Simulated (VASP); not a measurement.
# SnS2 (P-3m1) in VASP: a series of runs

Runs on SnS2. Level: PBE. Tasks: relaxation of the atoms.

Everything below comes from runs of VASP 6.6.1. Logs are shortened: lines on timing, memory, paths and dates and some standing lists are left out, and cuts for length are marked.

### 1 The cell of the first run

The structure is trigonal, space group P-3m1 (No. 164). The conventional cell has a = 3.676 Å, b = 3.676 Å, c = 5.567 Å, α = 90.00°, β = 90.00°, γ = 120.00°. Within 3.4 Å of Sn (site symmetry -3m) lie 6 S at 2.60 Å. S (site symmetry 3m) has 3 Sn at 2.60 Å and 3 S at 3.31 Å within 3.4 Å.

### 2 Relaxation of the atoms, PBE (21.71 Å³/atom)

File INCAR:

```
ALGO = Normal
EDIFF = 1E-7
EDIFFG = -0.02
ENCUT = 450
GGA = PE
GGA_COMPAT = F
IBRION = 2
ISIF = 2
ISMEAR = -1
KPAR = 4
LASPH = T
LCHARG = F
LREAL = F
LWAVE = F
NELM = 120
NELMIN = 4
NSW = 80
PREC = Accurate
SIGMA = 0.02
```

File KPOINTS:

```
k-points
0
Gamma
  14 14 8
```

File POSCAR:

```
SnS2
1.0
    3.6757042248      0.0000000000      0.0000000000
   -1.8378521124      3.1832532355      0.0000000000
    0.0000000000      0.0000000000      5.5670860104
Sn S
1 2
Direct
    0.0000000000      0.0000000000      0.0000000000
    0.6666666667      0.3333333333      0.7286993890
    0.3333333333      0.6666666667      0.2713006110
```

Potentials or basis: VASP PAW PBE potentials, release 64 (Sn_d, S).

The run is started by

```sh
$ cat potpaw_PBE.64/Sn_d/POTCAR potpaw_PBE.64/S/POTCAR > POTCAR
$ mpirun -np 4 vasp_std > vasp.out
```

OUTCAR:

```text
EDIFF = 1E-7
   EDIFFG = -0.02
   ENCUT = 450
   GGA = PE
   IBRION = 2
   ISIF = 2
   ISMEAR = -1
   LASPH = T
   LREAL = F
   NELM = 120
   NELMIN = 4
   NSW = 80
   PREC = Accurate

 ion  position               nearest neighbor table
   1  0.000  0.000  0.000-   2 2.60   3 2.60   2 2.60   3 2.60   2 2.60   3 2.60
   2  0.667  0.333  0.729-   1 2.60   1 2.60   1 2.60
   3  0.333  0.667  0.271-   1 2.60   1 2.60   1 2.60

  LATTYP: Found a hexagonal cell.
 ALAT       =     3.6757042248
 C/A-ratio  =     1.5145631068

  Lattice vectors:

 A1 = (   3.6757042248,   0.0000000000,   0.0000000000)
 A2 = (  -1.8378521124,   3.1832532355,   0.0000000000)
 A3 = (   0.0000000000,   0.0000000000,   5.5670860104)

Analysis of symmetry for initial positions (statically):
=====================================================================
 Subroutine PRICEL returns:
 Original cell was already a primitive cell.

 Routine SETGRP: Setting up the symmetry group for a
 hexagonal supercell.

 Subroutine GETGRP returns: Found 12 space group operations
 (whereof 12 operations were pure point group operations)
 out of a pool of 24 trial point group operations.

The static configuration has the point symmetry D_3d.

Analysis of symmetry for dynamics (positions and initial velocities):
=====================================================================
 Subroutine PRICEL returns:
 Original cell was already a primitive cell.

 Routine SETGRP: Setting up the symmetry group for a
 hexagonal supercell.

 Subroutine GETGRP returns: Found 12 space group operations
 (whereof 12 operations were pure point group operations)
 out of a pool of 24 trial point group operations.

The dynamic configuration has the point symmetry D_3d.

 Subroutine INISYM returns: Found 12 space group operations
 (whereof 12 operations are pure point group operations),
 and found     1 'primitive' translations

----------------------------------------------------------------------------------------

                                     Primitive cell

  volume of cell :      65.1388

  direct lattice vectors                    reciprocal lattice vectors
     3.675704225  0.000000000  0.000000000     0.272056710  0.157072015  0.000000000
    -1.837852112  3.183253236  0.000000000     0.000000000  0.314144030  0.000000000
     0.000000000  0.000000000  5.567086010     0.000000000  0.000000000  0.179627187

  length of vectors
     3.675704225  3.675704225  5.567086010     0.314144030  0.314144030  0.179627187

  position of ions in fractional coordinates (direct lattice)
     0.000000000  0.000000000  0.000000000
     0.666666667  0.333333333  0.728699389
     0.333333333  0.666666667  0.271300611

  ion indices of the primitive-cell ions
   primitive index   ion index
                 1           1
                 2           2
                 3           3

----------------------------------------------------------------------------------------

 KPOINTS: k-points

Automatic generation of k-mesh.
 Grid dimensions read from file:
 generate k-points for:   14   14    8

 Generating k-lattice:

  Cartesian coordinates                     Fractional coordinates (reciprocal lattice)
     0.019432622  0.011219430  0.000000000     0.071428571  0.000000000  0.000000000
     0.000000000  0.022438859  0.000000000     0.000000000  0.071428571  0.000000000
     0.000000000  0.000000000  0.022453398     0.000000000  0.000000000  0.125000000

  Length of vectors
     0.022438859  0.022438859  0.022453398

  Shift w.r.t. Gamma in fractional coordinates (k-lattice)
     0.000000000  0.000000000  0.000000000

 Subroutine IBZKPT returns following result:
 ===========================================

 Found    168 irreducible k-points:

 Following reciprocal coordinates:
            Coordinates               Weight
  0.000000  0.000000  0.000000      1.000000
  0.071429 -0.000000  0.000000      6.000000
  0.142857 -0.000000  0.000000      6.000000
  0.214286  0.000000  0.000000      6.000000
  0.285714 -0.000000  0.000000      6.000000
  0.357143  0.000000  0.000000      6.000000
[... 16 lines left out ...]
  0.285714  0.285714  0.000000      6.000000
  0.357143  0.285714  0.000000      6.000000
 [... further k-points ...]
   k-points           NKPTS =    168   k-points in BZ     NKDIM =    168   number of bands    NBANDS=     17
   number of dos      NEDOS =    301   number of ions     NIONS =      3
   total plane-waves  NPLWV =  31360
   dimension x,y,z NGX =    28 NGY =   28 NGZ =   40
   dimension x,y,z NGXF=    56 NGYF=   56 NGZF=   80
   ions per type =               1   2
   NGX,Y,Z   is equivalent  to a cutoff of  12.66, 12.66, 11.94 a.u.
   NGXF,Y,Z  is equivalent  to a cutoff of  25.33, 25.33, 23.89 a.u.
 SYSTEM =  unknown system
   PREC   = accura    normal or accurate (medium, high low for compatibility)
   ISTART =      0    job   : 0-new  1-cont  2-samecut
   ICHARG =      2    charge: 1-file 2-atom 10-const
   ISPIN  =      1    spin polarized calculation?
   LNONCOLLINEAR =      F non collinear calculations
   LSORBIT =      F    spin-orbit coupling
   LASPH  =      T    aspherical Exc in radial PAW
   ENCUT  =  450.0 eV  33.07 Ry    5.75 a.u.   6.36  6.36  9.63*2*pi/ulx,y,z
   NELM   =    120;   NELMIN=  4; NELMDL= -5     # of ELM steps
   EDIFF  = 0.1E-06   stopping-criterion for ELM
   LREAL  =      F    real-space projection
   EDIFFG = -.2E-01   stopping-criterion for IOM
   NSW    =     80    number of steps for IOM
   IBRION =      2    ionic relax: 0-MD 1-quasi-New 2-CG
   NFREE  =      1    steps in history (QN), initial steepest desc. (CG)
   ISIF   =      2    stress and relaxation
   ISYM   =      2    0-nonsym 1-usesym 2-fastsym
   POTIM  = 0.5000    time-step for ionic-motion
   TEBEG  =    0.0;   TEEND  =   0.0 temperature during run
   PSTRESS=    0.0 pullay stress
   NELECT =      26.0000    total number of electrons
   NUPDOWN=      -1.0000    fix difference up-down
   EMIN   =  10.00;   EMAX   =-10.00  energy-range for DOS
   EFERMI =   0.00;   METHOD = LEGACY
   ISMEAR =    -1;   SIGMA  =   0.02  broadening in eV -4-tet -1-fermi 0-gaus
   EFERMI_NEDOS =   21; number of points for ismear=-14 and -15
   IALGO  =     38    algorithm
   IMIX   =      4    mixing-type and parameters
     AMIX     =   0.40;   BMIX     =  1.00
     AMIX_MAG =   1.60;   BMIX_MAG =  1.00
  volume/ion in A,a.u.               =      21.71       146.53
  Fermi-wavevector in a.u.,A,eV,Ry     =   1.205367  2.277814 19.768043  1.452910
  Thomas-Fermi vector in A             =   2.341066
   LORBIT       =      0    0 simple, 1 ext, 2 COOP (PROOUT), +10 PAW based schemes
   GGA     = PE    functional components
   LHFCALC =     F    Hartree Fock is set to
   AEXX    =    0.0000 exact exchange contribution
   IVDW    =     0    specifies the selected vdW correction
   LEPSILON=     F    determine dielectric tensor
   LRPA    =     F    only Hartree local field effects (RPA)
 conjugate gradient relaxation of ions
 non-spin polarized calculation
  energy-cutoff  :      450.00
  volume of cell :       65.14
 maximum number of plane-waves:      1437
 NGX is ok and might be reduce to    28

--------------------------------------- Ionic step        1  -------------------------------------------

 number of electron      25.9999997 magnetization

 Free energy of the ion-electron system (eV)
  ---------------------------------------------------
  ext. energy  EPLUGINS =         0.00000000
  ---------------------------------------------------
  free energy    TOTEN  =       -13.07722502 eV

  energy without entropy =      -13.07722502  energy(sigma->0) =      -13.07722502

------------------------ aborting loop because EDIFF is reached ----------------------------------------

  FORCE on cell =-STRESS in cart. coord.  units (eV):
  Direction    XX          YY          ZZ          XY          YZ          ZX
  --------------------------------------------------------------------------------------
  -------------------------------------------------------------------------------------
  Total        0.7538523      0.7538523      0.5216332      0.0000000      0.0000000     -0.0000000
  in kB       18.5420248     18.5420248     12.8302798      0.0000000      0.0000000     -0.0000000
  external PRESSURE =      16.6381098 kB  Pullay stress =       0.0000000 kB
[... 59 lines left out ...]
  energy  without entropy=      -13.0943883944  energy(sigma->0) =      -13.09438839

--------------------------------------- Ionic step        3  -------------------------------------------

 number of electron      25.9999998 magnetization

 Free energy of the ion-electron system (eV)
  ---------------------------------------------------
  ext. energy  EPLUGINS =         0.00000000
  ---------------------------------------------------
  free energy    TOTEN  =       -13.09935145 eV

  energy without entropy =      -13.09935145  energy(sigma->0) =      -13.09935145

 E-fermi :   6.0027     XC(G=0):  -9.8897

 val. band max:        5.5588208404   @ k =   0.0714  -0.0000   0.0000
 cond. band min:       6.5834259008   @ k =   0.0000   0.4286   0.3750
 fundamental gap:      1.0246050604
 Fermi energy:         6.0026528809

 k-point     1 :       0.0000    0.0000    0.0000
  band No.  band energies     occupation
      1     -15.7323      2.00000
      2     -15.7323      2.00000
      3     -15.6961      2.00000
      4     -15.6683      2.00000
      5     -15.6683      2.00000
      6      -8.6141      2.00000
[... 9 lines left out ...]
     16      10.6317      0.00000
     17      10.6317      0.00000
[... 443 lines left out ...]
      1     -15.7658      2.00000
      2     -15.7459      2.00000
      3     -15.6726      2.00000
      4     -15.6590      2.00000
      5     -15.6470      2.00000
      6      -6.2779      2.00000
[... 9 lines left out ...]
     16      12.3372      0.00000
     17      12.6609      0.00000

 [... further k-points ...]

------------------------ aborting loop because EDIFF is reached ----------------------------------------

  FORCE on cell =-STRESS in cart. coord.  units (eV):
  Direction    XX          YY          ZZ          XY          YZ          ZX
  --------------------------------------------------------------------------------------
  -------------------------------------------------------------------------------------
  Total        1.2311621      1.2311621      1.7283449      0.0000000      0.0000000      0.0000000
  in kB       30.2821115     30.2821115     42.5109997      0.0000000      0.0000000      0.0000000
  external PRESSURE =      34.3584076 kB  Pullay stress =       0.0000000 kB
[... 18 lines left out ...]
  FREE ENERGIE OF THE ION-ELECTRON SYSTEM (eV)
  ---------------------------------------------------
  free  energy   TOTEN  =       -13.0993514536 eV

  energy  without entropy=      -13.0993514536  energy(sigma->0) =      -13.09935145

 reached required accuracy - stopping structural energy minimisation
```

It took 83 s on 4 MPI ranks of Intel Xeon Platinum 8488C (Sapphire Rapids), shared host; peak memory 0.27 GiB.

Results:

```yaml
Free_energy: -13.0994 eV
Energy_gained_by_relaxing: 7.4 meV/atom
Ionic_steps: 3
Pressure_after_relaxing: 3.4 GPa
Largest_force_after_relaxing: 0.005 eV/Å
Band_gap_on_the_k_mesh: 1.02 eV (least direct gap 1.43 eV)
```

Forces on the atoms (eV/Å):
```
Sn   0.000  0.000  0.000
S    0.000  0.000  0.005
S    0.000  0.000 -0.005
```

Step by step:
```tsv
step	energy change (eV)	largest force (eV/Å)	pressure (GPa)
1	0.0000	0.4895	1.66
2	-0.0172	0.2345	2.58
3	-0.0221	0.0052	3.44
```

Final structure:
```xyz
3
Lattice="3.6757 0.0000 0.0000 -1.8379 3.1833 0.0000 0.0000 0.0000 5.5671" Properties=species:S:1:pos:R:3 pbc="T T T"
Sn    0.0000    0.0000    0.0000
S     1.8379    1.0611    4.1009
S     0.0000    2.1222    1.4662
```

Caveat: spin-orbit coupling is left out, which moves the levels of the heavy elements. A k mesh can miss the band edges.

### 3 Relaxation of the atoms, PBE

This run uses another cell than the first one, of 20.48 Å³/atom.

File INCAR:

```
ALGO = Normal
EDIFF = 1E-7
EDIFFG = -0.02
ENCUT = 450
GGA = PE
GGA_COMPAT = False
IBRION = 2
ISIF = 2
ISMEAR = -1
LASPH = True
LCHARG = False
LREAL = False
LWAVE = False
NELM = 120
NELMIN = 4
NSW = 80
PREC = Accurate
SIGMA = 0.02
```

KPOINTS is that of step 2.

File POSCAR:

```
SnS2
1.0
    3.6050000000      0.0000000000      0.0000000000
   -1.8025000000      3.1220215806      0.0000000000
    0.0000000000      0.0000000000      5.4600000000
Sn S
1 2
Direct
    0.0000000000      0.0000000000      0.0000000000
    0.6666666667      0.3333333333      0.7290000000
    0.3333333333      0.6666666667      0.2710000000
```

Potentials or basis: VASP PAW PBE potentials, release 64 (Sn_d, S).

The run is started by

```sh
$ cat potpaw_PBE.64/Sn_d/POTCAR potpaw_PBE.64/S/POTCAR > POTCAR
$ mpirun -np 1 vasp_std > vasp.out
```

It took 2.2 min on 1 thread of Oxide Virtual Turin-like, shared host; peak memory 0.25 GiB.

It converged, with:

```yaml
Free_energy: -12.9764 eV
Pressure_after_relaxing: 7.4 GPa
Largest_force_after_relaxing: 0.011 eV/Å
Band_gap_on_the_k_mesh: 0.98 eV (least direct gap 1.70 eV)
```

Forces in eV/Å, atoms in the order of the input:
```
Sn   0.000  0.000  0.000
S    0.000  0.000 -0.011
S    0.000  0.000  0.011
```

Stress tensor (GPa, compression positive):
```
7.59 0.00 0.00
0.00 7.59 0.00
0.00 0.00 6.98
```

Final structure:
```
CELL_PARAMETERS angstrom
3.60500 0.00000 0.00000
-1.80250 3.12202 0.00000
0.00000 0.00000 5.46000
ATOMIC_POSITIONS crystal
Sn 0.00000 0.00000 0.00000
S 0.66667 0.33333 0.72900
S 0.33333 0.66667 0.27100
```

Levels at points of the mesh, in eV from the valence-band top:
```
           k point  band 9  band 10  band 11  band 12  band 13  band 14  band 15  band 16  band 17
(0.00, 0.00, 0.00)   -1.02    -1.02    -0.90    -0.90    -0.03     1.68     3.27     5.23     5.23
(0.50, 0.00, 0.00)   -4.76    -3.67    -3.14    -1.95    -0.57     1.63     4.07     5.13     5.39
(0.00, 0.00, 0.50)   -2.80    -1.24    -1.24    -0.56    -0.56     3.20     3.43     4.69     4.69
(0.50, 0.00, 0.50)   -5.69    -2.74    -2.09    -1.36    -1.31     1.30     4.20     5.01     6.15
```

Caveat: the relaxation stopped at its first step, so nothing moved; spin-orbit coupling is left out, which moves the levels of the heavy elements.

### 4 Relaxation of the atoms, PBE (20.89 Å³/atom)

This run uses another cell than the first one, of 20.89 Å³/atom.

File INCAR:

```
SYSTEM = SnS2
PREC = Accurate
ENCUT = 450
EDIFF = 1E-7
ISMEAR = -1
SIGMA = 0.02
LREAL = .FALSE.
LASPH = .TRUE.
NELM = 120
ALGO = Normal
ISIF = 2
LWAVE = .FALSE.
LCHARG = .FALSE.
GGA = PE
IBRION = 2
NSW = 80
EDIFFG = -0.02
GGA_COMPAT = .FALSE.
NELMIN = 4
```

File KPOINTS:

```
Automatic mesh
0
G
  14 14 8
  0 0 0
```

File POSCAR:

```
SnS2
1.0
    3.6288748679      0.0000000000      0.0000000000
   -1.8144374340      3.1426978228      0.0000000000
    0.0000000000      0.0000000000      5.4961599942
Sn S
1 2
Direct
    0.0000000000      0.0000000000      0.0000000000
    0.6666666667      0.3333333333      0.7286993890
    0.3333333333      0.6666666667      0.2713006110
```

The run is started by

```sh
$ cat potpaw_PBE.64/Sn_d/POTCAR potpaw_PBE.64/S/POTCAR > POTCAR
$ mpirun -np 1 vasp_std > vasp.out
```

Run time: 4.5 min. Hardware: 1 thread of Oxide Virtual Turin-like, shared host; peak memory 0.25 GiB.

It converged, with:

| Item | Value |
| --- | --- |
| Free energy | -13.0275 eV |
| Energy gained by relaxing | 0.9 meV/atom |
| Ionic steps | 3 |
| Pressure after relaxing | 5.9 GPa |
| Largest force after relaxing | 0.005 eV/Å |
| Band gap on the k mesh | 1.00 eV (least direct gap 1.61 eV) |

Forces in eV/Å, atoms in the order of the input:
```
Sn   0.000  0.000  0.000
S    0.000  0.000  0.005
S    0.000  0.000 -0.005
```

Step by step:
| step | energy change (eV) | largest force (eV/Å) | pressure (GPa) |
| --- | --- | --- | --- |
| 1 | 0.0000 | 0.1830 | 5.22 |
| 2 | -0.0023 | 0.0776 | 5.62 |
| 3 | -0.0028 | 0.0045 | 5.89 |

Final structure:
```
CELL_PARAMETERS angstrom
3.62887 0.00000 0.00000
-1.81444 3.14270 0.00000
0.00000 0.00000 5.49616
ATOMIC_POSITIONS crystal
Sn 0.00000 0.00000 0.00000
S 0.66667 0.33333 0.73141
S 0.33333 0.66667 0.26859
```

Levels at points of the mesh, in eV from the valence-band top:
| k point | band 11 | band 12 | band 13 | band 14 | band 15 | band 16 |
| --- | --- | --- | --- | --- | --- | --- |
| (0.00, 0.00, 0.00) | -0.89 | -0.89 | -0.02 | 1.59 | 3.25 | 5.18 |
| (0.50, 0.00, 0.00) | -3.08 | -1.83 | -0.56 | 1.59 | 4.08 | 5.23 |
| (0.00, 0.00, 0.50) | -1.22 | -0.57 | -0.57 | 3.07 | 3.39 | 4.67 |
| (0.50, 0.00, 0.50) | -2.04 | -1.30 | -1.25 | 1.29 | 4.26 | 5.07 |

Caveat: spin-orbit coupling is left out, which moves the levels of the heavy elements.

### 5 The runs side by side

```csv
cell,gap on the mesh (eV),pressure (GPa),largest force (eV/Å)
"atoms relaxed from a = 3.676, b = 3.676, c = 5.567 Å, angles 90.0, 90.0, 120.0°, 3 atoms, atomic positions A",1.02,3.4,0.01
"atoms relaxed from a = 3.605, b = 3.605, c = 5.460 Å, angles 90.0, 90.0, 120.0°, 3 atoms, atomic positions B",0.98,7.4,0.01
"atoms relaxed from a = 3.629, b = 3.629, c = 5.496 Å, angles 90.0, 90.0, 120.0°, 3 atoms, atomic positions A",1.00,5.9,-
```

Alike in all rows: task relaxation of the atoms; level PBE; potentials or basis VASP PAW PBE potentials, release 64 (Sn_d, S); no spin polarisation; k mesh 14 × 14 × 8; cutoff (eV) 450; smearing fermi-dirac 0.02 eV.

Caveats: spin-orbit coupling is left out, which moves the levels of the heavy elements; the relaxation stopped at its first step, so nothing moved (at least some runs).

Absolute energies hang on the potentials; compare differences alone.
